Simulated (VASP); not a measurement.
# GaPCl in VASP: single point with revPBE+D3(BJ)

Aim: the single point of GaPCl with revPBE+D3(BJ).

Everything below comes from runs of VASP 6.6.1. Logs are shortened: lines on timing, memory, paths and dates and some standing lists are left out, and cuts for length are marked.

### 1 The cell of the first run

The cell holds a slab with vacuum, 3 atoms: a = 3.881 Å, b = 3.881 Å, c = 15.897 Å, α = 90.00°, β = 90.00°, γ = 120.00°.

### 2 Single point, revPBE+D3(BJ), collinear spin

INCAR

```
PREC = Accurate
ENCUT = 400
EDIFF = 1E-6
ISMEAR = 0
SIGMA = 0.05
LREAL = F
LASPH = T
NELM = 200
ALGO = Normal
ISIF = 2
LWAVE = F
LCHARG = T
ISPIN = 2
MAGMOM = 0 0 1
LORBIT = 11
LDIPOL = T
IDIPOL = 3
DIPOL = 0.5 0.5 0.315
GGA = RE
IVDW = 12
LELF = T
LVHAR = T
LVACPOTAV = T
NBANDS = 24
ISYM = 0
GGA_COMPAT = F
NELMDL = -8
```

KPOINTS

```
regular mesh
0
Gamma
  9 9 1
```

POSCAR

```
GaPCl
1.0
    3.8812079030      0.0000000000      0.0000000000
   -1.9406039515      3.3612246414      0.0000000000
    0.0000000000      0.0000000000     15.8968054281
Ga P Cl
1 1 1
Direct
    0.3333333333      0.6666666667      0.2765842136
    0.6666666667      0.3333333333      0.2516228822
    0.3333333333      0.6666666667      0.4159773573
```

Potentials or basis: VASP PAW PBE potentials, release 64 (Ga_d, P, Cl).

The run is started by

```
$ cat potpaw_PBE.64/Ga_d/POTCAR potpaw_PBE.64/P/POTCAR potpaw_PBE.64/Cl/POTCAR > POTCAR
$ mpirun -np 1 vasp_std > vasp.out
```

OUTCAR:

```text
PREC = Accurate
   ENCUT = 400
   EDIFF = 1E-6
   ISMEAR = 0
   LREAL = F
   LASPH = T
   NELM = 200
   ISIF = 2
   ISPIN = 2
   LORBIT = 11
   GGA = RE
   IVDW = 12
   ISYM = 0
   NELMDL = -8
 IVDW          = 12

 ion  position               nearest neighbor table
   1  0.333  0.667  0.277-   3 2.22   2 2.28   2 2.28   2 2.28
   2  0.667  0.333  0.252-   1 2.28   1 2.28   1 2.28
   3  0.333  0.667  0.416-   1 2.22

IMPORTANT INFORMATION: All symmetrisations will be switched off!
NOSYMM: (Re-)initialisation of all symmetry stuff for point group C_1.

----------------------------------------------------------------------------------------

                                     Primitive cell

  volume of cell :     207.3835

  direct lattice vectors                    reciprocal lattice vectors
     3.881207903  0.000000000  0.000000000     0.257651748  0.148755306  0.000000000
    -1.940603951  3.361224641  0.000000000     0.000000000  0.297510612  0.000000000
     0.000000000  0.000000000 15.896805428     0.000000000  0.000000000  0.062905721

  length of vectors
     3.881207903  3.881207903 15.896805428     0.297510612  0.297510612  0.062905721

  position of ions in fractional coordinates (direct lattice)
     0.333333333  0.666666667  0.276584214
     0.666666667  0.333333333  0.251622882
     0.333333333  0.666666667  0.415977357

  ion indices of the primitive-cell ions
   primitive index   ion index
                 1           1
                 2           2
                 3           3

----------------------------------------------------------------------------------------

 KPOINTS: regular mesh

Automatic generation of k-mesh.
 Grid dimensions read from file:
 generate k-points for:    9    9    1

 Generating k-lattice:

  Cartesian coordinates                     Fractional coordinates (reciprocal lattice)
     0.028627972  0.016528367  0.000000000     0.111111111 -0.000000000  0.000000000
     0.000000000  0.033056735  0.000000000     0.000000000  0.111111111  0.000000000
     0.000000000  0.000000000  0.062905721     0.000000000  0.000000000  1.000000000

  Length of vectors
     0.033056735  0.033056735  0.062905721

  Shift w.r.t. Gamma in fractional coordinates (k-lattice)
     0.000000000  0.000000000  0.000000000

 Subroutine IBZKPT returns following result:
 ===========================================

 Found     41 irreducible k-points:

 Following reciprocal coordinates:
            Coordinates               Weight
  0.000000  0.000000  0.000000      1.000000
  0.111111  0.000000  0.000000      2.000000
  0.000000  0.111111  0.000000      2.000000
 -0.111111  0.111111  0.000000      2.000000
  0.222222 -0.000000  0.000000      2.000000
  0.000000  0.222222  0.000000      2.000000
[... 16 lines left out ...]
  0.333333  0.111111  0.000000      2.000000
 -0.111111  0.444444  0.000000      2.000000
 [... further k-points ...]
   k-points           NKPTS =     41   k-points in BZ     NKDIM =     41   number of bands    NBANDS=     24
   number of dos      NEDOS =    301   number of ions     NIONS =      3
   total plane-waves  NPLWV =  84672
   dimension x,y,z NGX =    28 NGY =   28 NGZ =  108
   dimension x,y,z NGXF=    56 NGYF=   56 NGZF=  216
   ions per type =               1   1   1
   NGX,Y,Z   is equivalent  to a cutoff of  11.99, 11.99, 11.29 a.u.
   NGXF,Y,Z  is equivalent  to a cutoff of  23.99, 23.99, 22.59 a.u.
 SYSTEM =  unknown system
   PREC   = accura    normal or accurate (medium, high low for compatibility)
   ISTART =      0    job   : 0-new  1-cont  2-samecut
   ICHARG =      2    charge: 1-file 2-atom 10-const
   ISPIN  =      2    spin polarized calculation?
   LNONCOLLINEAR =      F non collinear calculations
   LSORBIT =      F    spin-orbit coupling
   LASPH  =      T    aspherical Exc in radial PAW
   ENCUT  =  400.0 eV  29.40 Ry    5.42 a.u.   6.33  6.33 25.92*2*pi/ulx,y,z
   NELM   =    200;   NELMIN=  2; NELMDL= -8     # of ELM steps
   EDIFF  = 0.1E-05   stopping-criterion for ELM
   LREAL  =      F    real-space projection
   EDIFFG = 0.1E-04   stopping-criterion for IOM
   NSW    =      0    number of steps for IOM
   IBRION =     -1    ionic relax: 0-MD 1-quasi-New 2-CG
   NFREE  =      0    steps in history (QN), initial steepest desc. (CG)
   ISIF   =      2    stress and relaxation
   ISYM   =      0    0-nonsym 1-usesym 2-fastsym
   POTIM  = 0.5000    time-step for ionic-motion
   TEBEG  =    0.0;   TEEND  =   0.0 temperature during run
   PSTRESS=    0.0 pullay stress
   NELECT =      25.0000    total number of electrons
   NUPDOWN=      -1.0000    fix difference up-down
   EMIN   =  10.00;   EMAX   =-10.00  energy-range for DOS
   EFERMI =   0.00;   METHOD = LEGACY
   ISMEAR =     0;   SIGMA  =   0.05  broadening in eV -4-tet -1-fermi 0-gaus
   EFERMI_NEDOS =   21; number of points for ismear=-14 and -15
   IALGO  =     38    algorithm
   IMIX   =      4    mixing-type and parameters
     AMIX     =   0.40;   BMIX     =  1.00
     AMIX_MAG =   1.60;   BMIX_MAG =  1.00
  volume/ion in A,a.u.               =      69.13       466.50
  Fermi-wavevector in a.u.,A,eV,Ry     =   0.808717  1.528254  8.898532  0.654024
  Thomas-Fermi vector in A             =   1.917575
   LORBIT       =     11    0 simple, 1 ext, 2 COOP (PROOUT), +10 PAW based schemes
   GGA     = RE    functional components
   LHFCALC =     F    Hartree Fock is set to
   AEXX    =    0.0000 exact exchange contribution
   IVDW    =    12    specifies the selected vdW correction
   LEPSILON=     F    determine dielectric tensor
   LRPA    =     F    only Hartree local field effects (RPA)
 spin polarized calculation
 Gauss-broadening in eV      SIGMA  =   0.05
  energy-cutoff  :      400.00
  volume of cell :      207.38
 maximum number of plane-waves:      3783
 NGX is ok and might be reduce to    28
   NGX = 13   NGY = 13   NGZ = 51

 number of electron      24.9999994 magnetization       1.0000090

 dipolmoment           0.000000      0.000000      0.182202 electrons x Angstroem

 Free energy of the ion-electron system (eV)
  ---------------------------------------------------
  ext. energy  EPLUGINS =         0.00000000
  ---------------------------------------------------
  free energy    TOTEN  =        -9.81300719 eV

  energy without entropy =       -9.81286946  energy(sigma->0) =       -9.81293833

 E-fermi :  -3.2740     XC(G=0):  -3.5884

 val. band max:       -3.3362880443   @ k =   0.0000   0.0000   0.0000
 cond. band min:      -3.2238327419   @ k =   0.0000   0.0000   0.0000
 fundamental gap:      0.1124553024
 Fermi energy:        -3.2739609295

 spin component 1

 k-point     1 :       0.0000    0.0000    0.0000
  band No.  band energies     occupation
      1     -18.0004      1.00000
      2     -17.6493      1.00000
      3     -17.6493      1.00000
      4     -17.5085      1.00000
      5     -17.5085      1.00000
      6     -17.0461      1.00000
[... 16 lines left out ...]
     23       6.7293      0.00000
     24       6.7293      0.00000

 k-point     2 :       0.1111    0.0000    0.0000
  band No.  band energies     occupation
      1     -17.9939      1.00000
      2     -17.6634      1.00000
      3     -17.6426      1.00000
      4     -17.5114      1.00000
      5     -17.5088      1.00000
      6     -16.9925      1.00000
[... 16 lines left out ...]
     23       6.5573      0.00000
     24       6.9685      0.00000
[... 565 lines left out ...]
     23       6.9358      0.00000
     24       7.3086      0.00000

 k-point    24 :      -0.1111    0.4444    0.0000
  band No.  band energies     occupation
      1     -17.9480      1.00000
      2     -17.7340      1.00000
      3     -17.5997      1.00000
      4     -17.5292      1.00000
      5     -17.5121      1.00000
      6     -16.6545      1.00000
[... 16 lines left out ...]
     23       6.9358      0.00000
     24       7.3086      0.00000

 [... further k-points ...]

 spin component 2

 k-point     1 :       0.0000    0.0000    0.0000
  band No.  band energies     occupation
      1     -17.9352      1.00000
      2     -17.6463      1.00000
      3     -17.6463      1.00000
      4     -17.5087      1.00000
      5     -17.5087      1.00000
      6     -16.8313      1.00000
[... 16 lines left out ...]
     23       7.0984      0.00000
     24       7.3995      0.00000

 k-point     2 :       0.1111    0.0000    0.0000
  band No.  band energies     occupation
      1     -17.9292      1.00000
      2     -17.6561      1.00000
      3     -17.6398      1.00000
      4     -17.5114      1.00000
      5     -17.5090      1.00000
      6     -16.7836      1.00000
[... 16 lines left out ...]
     23       7.2151      0.00000
     24       7.3375      0.00000
[... 565 lines left out ...]
     23       7.1916      0.00000
     24       7.5311      0.00000

 k-point    24 :      -0.1111    0.4444    0.0000
  band No.  band energies     occupation
      1     -17.8866      1.00000
      2     -17.7122      1.00000
      3     -17.5990      1.00000
      4     -17.5272      1.00000
      5     -17.5112      1.00000
      6     -16.4697      1.00000
[... 16 lines left out ...]
     23       7.1916      0.00000
     24       7.5311      0.00000

 [... further k-points ...]

------------------------ aborting loop because EDIFF is reached ----------------------------------------

 Edisp (eV)   -0.97034

 E8    (eV) :    -0.6736

  FORCE on cell =-STRESS in cart. coord.  units (eV):
  Direction    XX          YY          ZZ          XY          YZ          ZX
  --------------------------------------------------------------------------------------
  -------------------------------------------------------------------------------------
  Total       2.16509     2.16506     0.34118    -0.00002    -0.00000     0.00000
  in kB      16.72678    16.72658     2.63588    -0.00017    -0.00000     0.00000
  external pressure =       12.03 kB  Pullay stress =        0.00 kB

 VOLUME and BASIS-vectors are now :
 -----------------------------------------------------------------------------
  energy-cutoff  :      400.00
  volume of cell :      207.38
      direct lattice vectors                 reciprocal lattice vectors
     3.881207903  0.000000000  0.000000000     0.257651748  0.148755306  0.000000000
    -1.940603951  3.361224641  0.000000000     0.000000000  0.297510612  0.000000000
     0.000000000  0.000000000 15.896805428     0.000000000  0.000000000  0.062905721

 POSITION                                       TOTAL-FORCE (eV/Angst)
 -----------------------------------------------------------------------------------
     -0.00000      2.24082      4.39681        -0.000007      0.000003      0.966340
      1.94060      1.12041      4.00000         0.000004     -0.000002     -0.977052
     -0.00000      2.24082      6.61271         0.000003     -0.000001      0.010711
 -----------------------------------------------------------------------------------
    total drift:                               -0.000009      0.000005     -0.000260

  FREE ENERGIE OF THE ION-ELECTRON SYSTEM (eV)
  ---------------------------------------------------
  free  energy   TOTEN  =       -10.7833450920 eV

  energy  without entropy=      -10.7832073629  energy(sigma->0) =      -10.78327623

 vacuum level on the upper side and lower side of the slab         4.061         1.534

 total charge

# of ion       s       p       d       tot
------------------------------------------
    1        0.848   0.901  10.055  11.805
    2        1.046   1.491   0.000   2.537
    3        1.614   3.485   0.000   5.099
--------------------------------------------------
tot          3.508   5.878  10.055  19.441

 magnetization (x)

# of ion       s       p       d       tot
------------------------------------------
    1       -0.010  -0.025   0.019  -0.016
    2        0.017   0.337   0.000   0.353
    3        0.004   0.176   0.000   0.180
--------------------------------------------------
tot          0.011   0.487   0.019   0.517
```

Run time: 18 min. Hardware: 1 thread of AMD EPYC 7R43 (Zen 3), shared host; peak memory 0.44 GiB.

Results:

```
Free energy                                           : -10.7833 eV
Largest force                                         : 0.977 eV/Å
Band gap on the k mesh                                : 0.11 eV
Net moment                                            : 1.00 μB per cell
Site moments                                          : Ga -0.02; P +0.35; Cl +0.18 μB
Valence electrons inside the program's atomic spheres : Ga 11.80; P 2.54; Cl 5.10
Dispersion energy per atom                            : -0.323 eV
```

Forces on the atoms (eV/Å):
```
Ga   0.000  0.000  0.966
P    0.000  0.000 -0.977
Cl   0.000  0.000  0.011
```

Levels at points of the mesh, in eV from the valence-band top:
Spin up:
```csv
k point,band 11,band 12,band 13,band 14,band 15,band 16
"(0.00, 0.00, 0.00)",-0.92,-0.23,-0.23,1.97,4.31,4.81
```
Spin down:
```tsv
k point	band 9	band 10	band 11	band 12	band 13	band 14	band 15	band 16
(0.00, 0.00, 0.00)	-1.02	-1.02	0.00	0.00	0.11	2.56	4.69	4.88
```

Caveat: the PAW data sets were made with another functional, which shifts forces and pressure a little.
